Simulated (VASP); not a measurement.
# Na3Sb2Au3 (R-3m) in VASP: single point with r2SCAN

Aim: the single point of Na3Sb2Au3 with r2SCAN.

Everything below comes from runs of VASP 6.6.1. Logs are shortened: lines on timing, memory, paths and dates and some standing lists are left out, and cuts for length are marked.

## 1. The cell of the first run

Symmetry: R-3m, No. 166, trigonal system. Conventional cell: a = 5.796 Å, b = 5.796 Å, c = 20.125 Å, α = 90.00°, β = 90.00°, γ = 120.00°. Na (site symmetry -3m) has 6 Sb at 3.68 Å and 6 Au at 3.75 Å and 6 Na at 3.77 Å within 4.8 Å. Within 4.3 Å of Na (site symmetry 3m) lie 4 Na at 3.25 to 3.77 Å and 4 Sb at 3.25 to 3.35 Å and 6 Au at 3.32 Å. Within 3.4 Å of Au (site symmetry 2/m) lie 2 Sb at 2.48 Å and 4 Au at 2.90 Å and 4 Na at 3.32 Å. Sb (site symmetry 3m) has 3 Au at 2.48 Å and 4 Na at 3.25 to 3.35 Å within 3.4 Å.

## 2. Single point, r2SCAN

The input, POSCAR:

```
Na3Sb2Au3
1.0
    5.7962690000      0.0000000000      0.0000000000
   -2.8981350000      5.0197210000      0.0000000000
   -2.8981350000      1.6732400000      6.7083820000
Na Au Sb
3 3 2
Direct
    0.5000000000      0.5000000000      0.5000000000
    0.0807000000      0.9193000000      0.2421000000
    0.9193000000      0.0807000000      0.7579000000
    0.5000000000      0.0000000000      0.0000000000
    0.0000000000      0.5000000000      0.0000000000
    0.5000000000      0.5000000000      0.0000000000
    0.2423000000      0.7577000000      0.7269000000
    0.7577000000      0.2423000000      0.2731000000
```

The input, INCAR.step1:

```
ALGO = Normal ; EDIFF = 1E-4
ENCUT = 520 ; GGA = PE
ISMEAR = -1 ; LASPH = T
LCHARG = F ; LREAL = F
LWAVE = T ; NBANDS = 42
NELM = 60 ; PREC = Accurate
SIGMA = 0.1
```

The input, INCAR.step2:

```
ALGO = Normal ; EDIFF = 1E-6
ENCUT = 520 ; ISIF = 2
ISMEAR = -1 ; ISTART = 1
LASPH = T ; LCHARG = F
LMIXTAU = T ; LREAL = F
LWAVE = F ; METAGGA = R2SCAN
NBANDS = 42 ; NELM = 60
PREC = Accurate ; SIGMA = 0.1
```

The input, KPOINTS:

```
k-points
0
Gamma
  7 7 7
```

Potentials or basis: VASP PAW PBE potentials, release 64 (Na_pv, Au, Sb).

Command:

```sh
> cat potpaw_PBE.64/Na_pv/POTCAR potpaw_PBE.64/Au/POTCAR potpaw_PBE.64/Sb/POTCAR > POTCAR
> cp INCAR.step1 INCAR
> mpirun -np 1 vasp_std > vasp.out
> cp INCAR.step2 INCAR
> mpirun -np 1 vasp_std > vasp.out
```

OUTCAR:

```text
EDIFF = 1E-6
   ENCUT = 520
   ISIF = 2
   ISMEAR = -1
   ISTART = 1
   LASPH = T
   LREAL = F
   METAGGA = R2SCAN
   NELM = 60
   PREC = Accurate

 ion  position               nearest neighbor table
   1  0.500  0.500  0.500-
   2  0.081  0.919  0.242-   7 3.25
   3  0.919  0.081  0.758-   8 3.25
   4  0.500  0.000  0.000-   7 2.48   8 2.48   5 2.90   5 2.90   6 2.90   6 2.90
   5  0.000  0.500  0.000-   7 2.48   8 2.48   6 2.90   6 2.90   4 2.90   4 2.90
   6  0.500  0.500  0.000-   7 2.48   8 2.48   5 2.90   5 2.90   4 2.90   4 2.90
   7  0.242  0.758  0.727-   6 2.48   5 2.48   4 2.48   2 3.25
   8  0.758  0.242  0.273-   6 2.48   5 2.48   4 2.48   3 3.25

  LATTYP: Found a trigonal (rhomboedric) cell.
 ALAT       =     7.4967531394
 COS(alpha) =     0.7011032138

  Lattice vectors:

 A1 = (  -2.8981350000,   1.6732400000,   6.7083820000)
 A2 = (  -0.0000000000,  -3.3464810000,   6.7083820000)
 A3 = (   2.8981340000,   1.6732400000,   6.7083820000)

Analysis of symmetry for initial positions (statically):
=====================================================================
 Subroutine PRICEL returns:
 Original cell was already a primitive cell.

 Routine SETGRP: Setting up the symmetry group for a
 trigonal (rhombohedral) supercell.

 Subroutine GETGRP returns: Found 12 space group operations
 (whereof 12 operations were pure point group operations)
 out of a pool of 12 trial point group operations.

The static configuration has the point symmetry D_3d.

Analysis of symmetry for dynamics (positions and initial velocities):
=====================================================================
 Subroutine PRICEL returns:
 Original cell was already a primitive cell.

 Routine SETGRP: Setting up the symmetry group for a
 trigonal (rhombohedral) supercell.

 Subroutine GETGRP returns: Found 12 space group operations
 (whereof 12 operations were pure point group operations)
 out of a pool of 12 trial point group operations.

The dynamic configuration has the point symmetry D_3d.

 Subroutine INISYM returns: Found 12 space group operations
 (whereof 12 operations are pure point group operations),
 and found     1 'primitive' translations

----------------------------------------------------------------------------------------

                                     Primitive cell

  volume of cell :     195.1848

  direct lattice vectors                    reciprocal lattice vectors
     5.796269000  0.000000000  0.000000000     0.172524774  0.099607147  0.049689094
    -2.898135000  5.019721000  0.000000000     0.000000000  0.199214259 -0.049689071
    -2.898135000  1.673240000  6.708382000     0.000000000  0.000000000  0.149067242

  length of vectors
     5.796269000  5.796273406  7.496753139     0.205317772  0.205317619  0.149067242

  position of ions in fractional coordinates (direct lattice)
     0.500000000  0.500000000  0.500000000
     0.080700000  0.919300000  0.242100000
     0.919300000  0.080700000  0.757900000
     0.500000000  0.000000000  0.000000000
     0.000000000  0.500000000  0.000000000
     0.500000000  0.500000000  0.000000000
     0.242300000  0.757700000  0.726900000
     0.757700000  0.242300000  0.273100000

  ion indices of the primitive-cell ions
   primitive index   ion index
                 1           1
                 2           2
                 3           3
                 4           4
                 5           5
                 6           6
                 7           7
                 8           8

----------------------------------------------------------------------------------------

 KPOINTS: k-points

Automatic generation of k-mesh.
 Grid dimensions read from file:
 generate k-points for:    7    7    7

 Generating k-lattice:

  Cartesian coordinates                     Fractional coordinates (reciprocal lattice)
     0.024646396  0.014229592  0.007098442     0.142857143  0.000000000  0.000000000
     0.000000000  0.028459180 -0.007098439     0.000000000  0.142857143  0.000000000
     0.000000000  0.000000000  0.021295320     0.000000000  0.000000000  0.142857143

  Length of vectors
     0.029331110  0.029331088  0.021295320

  Shift w.r.t. Gamma in fractional coordinates (k-lattice)
     0.000000000  0.000000000  0.000000000

 Subroutine IBZKPT returns following result:
 ===========================================

 Found     44 irreducible k-points:

 Following reciprocal coordinates:
            Coordinates               Weight
  0.000000  0.000000  0.000000      1.000000
  0.142857  0.000000  0.000000      6.000000
  0.285714  0.000000 -0.000000      6.000000
  0.428571  0.000000 -0.000000      6.000000
  0.142857  0.142857  0.000000      6.000000
  0.285714  0.142857 -0.000000     12.000000
[... 16 lines left out ...]
  0.142857  0.285714  0.142857     12.000000
  0.285714  0.285714  0.142857     12.000000
 [... further k-points ...]
   k-points           NKPTS =     44   k-points in BZ     NKDIM =     44   number of bands    NBANDS=     42
   number of dos      NEDOS =    301   number of ions     NIONS =      8
   total plane-waves  NPLWV = 129024
   dimension x,y,z NGX =    48 NGY =   48 NGZ =   56
   dimension x,y,z NGXF=    96 NGYF=   96 NGZF=  112
   ions per type =               3   3   2
   NGX,Y,Z   is equivalent  to a cutoff of  13.77, 13.77, 12.42 a.u.
   NGXF,Y,Z  is equivalent  to a cutoff of  27.53, 27.53, 24.84 a.u.
 SYSTEM =  unknown system
   PREC   = accura    normal or accurate (medium, high low for compatibility)
   ISTART =      1    job   : 0-new  1-cont  2-samecut
   ICHARG =      0    charge: 1-file 2-atom 10-const
   ISPIN  =      1    spin polarized calculation?
   LNONCOLLINEAR =      F non collinear calculations
   LSORBIT =      F    spin-orbit coupling
   LASPH  =      T    aspherical Exc in radial PAW
   ENCUT  =  520.0 eV  38.22 Ry    6.18 a.u.  10.78 10.78 13.94*2*pi/ulx,y,z
   NELM   =     60;   NELMIN=  2; NELMDL=  0     # of ELM steps
   EDIFF  = 0.1E-05   stopping-criterion for ELM
   LREAL  =      F    real-space projection
   EDIFFG = 0.1E-04   stopping-criterion for IOM
   NSW    =      0    number of steps for IOM
   IBRION =     -1    ionic relax: 0-MD 1-quasi-New 2-CG
   NFREE  =      0    steps in history (QN), initial steepest desc. (CG)
   ISIF   =      2    stress and relaxation
   ISYM   =      2    0-nonsym 1-usesym 2-fastsym
   POTIM  = 0.5000    time-step for ionic-motion
   TEBEG  =    0.0;   TEEND  =   0.0 temperature during run
   PSTRESS=    0.0 pullay stress
   NELECT =      64.0000    total number of electrons
   NUPDOWN=      -1.0000    fix difference up-down
   EMIN   =  10.00;   EMAX   =-10.00  energy-range for DOS
   EFERMI =   0.00;   METHOD = LEGACY
   ISMEAR =    -1;   SIGMA  =   0.10  broadening in eV -4-tet -1-fermi 0-gaus
   EFERMI_NEDOS =   21; number of points for ismear=-14 and -15
   IALGO  =     38    algorithm
   IMIX   =      4    mixing-type and parameters
     AMIX     =   0.40;   BMIX     =  1.00
     AMIX_MAG =   1.60;   BMIX_MAG =  1.00
  volume/ion in A,a.u.               =      24.40       164.65
  Fermi-wavevector in a.u.,A,eV,Ry     =   1.128893  2.133299 17.339263  1.274400
  Thomas-Fermi vector in A             =   2.265585
   LORBIT       =      0    0 simple, 1 ext, 2 COOP (PROOUT), +10 PAW based schemes
   METAGGA = R2SCAN    functional components
   LHFCALC =     F    Hartree Fock is set to
   AEXX    =    0.0000 exact exchange contribution
   IVDW    =     0    specifies the selected vdW correction
   LEPSILON=     F    determine dielectric tensor
   LRPA    =     F    only Hartree local field effects (RPA)
 non-spin polarized calculation
  energy-cutoff  :      520.00
  volume of cell :      195.18
 maximum number of plane-waves:      5277
 NGX is ok and might be reduce to    48

 number of electron      64.0000009 magnetization

 Free energy of the ion-electron system (eV)
  ---------------------------------------------------
  ext. energy  EPLUGINS =         0.00000000
  ---------------------------------------------------
  free energy    TOTEN  =      -216.05548534 eV

  energy without entropy =     -216.04183716  energy(sigma->0) =     -216.04866125

 E-fermi :   4.9308     XC(G=0):  -9.7977

 val. band max:        4.7846589660   @ k =   0.0000   0.0000   0.4286
 cond. band min:       5.0529561876   @ k =   0.0000   0.0000   0.0000
 fundamental gap:      0.2682972217
 Fermi energy:         4.9307569107

 k-point     1 :       0.0000    0.0000    0.0000
  band No.  band energies     occupation
      1     -21.1839      2.00000
      2     -21.1834      2.00000
      3     -21.1735      2.00000
      4     -20.7664      2.00000
      5     -20.7310      2.00000
      6     -20.7293      2.00000
[... 34 lines left out ...]
     41      10.8809      0.00000
     42      10.9312      0.00000

 k-point     2 :       0.1429    0.0000    0.0000
  band No.  band energies     occupation
      1     -21.1839      2.00000
      2     -21.1834      2.00000
      3     -21.1735      2.00000
      4     -20.7663      2.00000
      5     -20.7311      2.00000
      6     -20.7295      2.00000
[... 34 lines left out ...]
     41      11.0911      0.00000
     42      11.2804      0.00000

 k-point     3 :       0.2857    0.0000   -0.0000
  band No.  band energies     occupation
      1     -21.1840      2.00000
      2     -21.1835      2.00000
      3     -21.1735      2.00000
      4     -20.7660      2.00000
      5     -20.7313      2.00000
      6     -20.7298      2.00000
[... 34 lines left out ...]
     41      11.6685      0.00000
     42      11.8014      0.00000

 k-point     4 :       0.4286    0.0000   -0.0000
  band No.  band energies     occupation
      1     -21.1840      2.00000
      2     -21.1835      2.00000
      3     -21.1735      2.00000
      4     -20.7658      2.00000
      5     -20.7314      2.00000
      6     -20.7301      2.00000
[... 844 lines left out ...]
     41      11.0189      0.00000
     42      11.2720      0.00000

 k-point    23 :       0.1429    0.2857    0.1429
  band No.  band energies     occupation
      1     -21.1840      2.00000
      2     -21.1835      2.00000
      3     -21.1735      2.00000
      4     -20.7658      2.00000
      5     -20.7313      2.00000
      6     -20.7299      2.00000
[... 34 lines left out ...]
     41      10.9262      0.00000
     42      11.1647      0.00000

 k-point    24 :       0.2857    0.2857    0.1429
  band No.  band energies     occupation
      1     -21.1840      2.00000
      2     -21.1836      2.00000
      3     -21.1735      2.00000
      4     -20.7657      2.00000
      5     -20.7315      2.00000
      6     -20.7300      2.00000
[... 34 lines left out ...]
     41      11.2369      0.00000
     42      11.4650      0.00000

 [... further k-points ...]
[... 5 lines left out ...]
  --------------------------------------------------------------------------------------
  -------------------------------------------------------------------------------------
  Total        9.1258207      9.1258381     17.9402183     -0.0000009     -0.0000009     -0.0000009
  in kB       74.9094512     74.9095945    147.2625813     -0.0000075     -0.0000073     -0.0000073
  external PRESSURE =      99.0272090 kB  Pullay stress =       0.0000000 kB

 VOLUME and BASIS-vectors are now :
 -----------------------------------------------------------------------------
  energy-cutoff  :      520.00
  volume of cell :      195.18
      direct lattice vectors                 reciprocal lattice vectors
     5.796269000  0.000000000  0.000000000     0.172524774  0.099607147  0.049689094
    -2.898135000  5.019721000  0.000000000     0.000000000  0.199214259 -0.049689071
    -2.898135000  1.673240000  6.708382000     0.000000000  0.000000000  0.149067242

 POSITION                                       TOTAL-FORCE (eV/Angst)
 -----------------------------------------------------------------------------------
     -0.00000      3.34648      3.35419        -0.000000      0.000000      0.000000
     -2.89814      5.01972      1.62410        -0.000000     -0.000000      0.133220
      2.89813      1.67324      5.08428         0.000000      0.000000     -0.133220
      2.89813      0.00000      0.00000        -0.000000      0.000000      0.000000
     -1.44907      2.50986      0.00000        -0.000000      0.000000      0.000000
      1.44907      2.50986      0.00000        -0.000000     -0.000000      0.000000
     -2.89814      5.01972      4.87632         0.000000      0.000000     -5.154375
      2.89813      1.67324      1.83206        -0.000000     -0.000000      5.154375
 -----------------------------------------------------------------------------------
    total drift:                               -0.000000      0.000000      0.000000

  FREE ENERGIE OF THE ION-ELECTRON SYSTEM (eV)
  ---------------------------------------------------
  free  energy   TOTEN  =      -216.0554853358 eV

  energy  without entropy=     -216.0418371614  energy(sigma->0) =     -216.04866125
```

It took 63 min on 1 thread of Intel Xeon 8259CL, shared host; peak memory 0.57 GiB.

What came out:

- Free energy: -216.0555 eV
- Pressure: 9.9 GPa
- Largest force: 5.154 eV/Å
- Band gap on the k mesh: 0.27 eV (least direct gap 0.47 eV)

Forces on the atoms (eV/Å):
```
Na   0.000  0.000  0.000
Na   0.000  0.000  0.133
Na   0.000  0.000 -0.133
Au   0.000  0.000  0.000
Au   0.000  0.000  0.000
Au   0.000  0.000  0.000
Sb   0.000  0.000 -5.154
Sb   0.000  0.000  5.154
```

Caveat: the stress differs along the axes, from 7 to 15 GPa; the PAW data sets were made with another functional, which shifts forces and pressure a little; spin-orbit coupling is left out, which moves the levels of the heavy elements. A k mesh can miss the band edges.
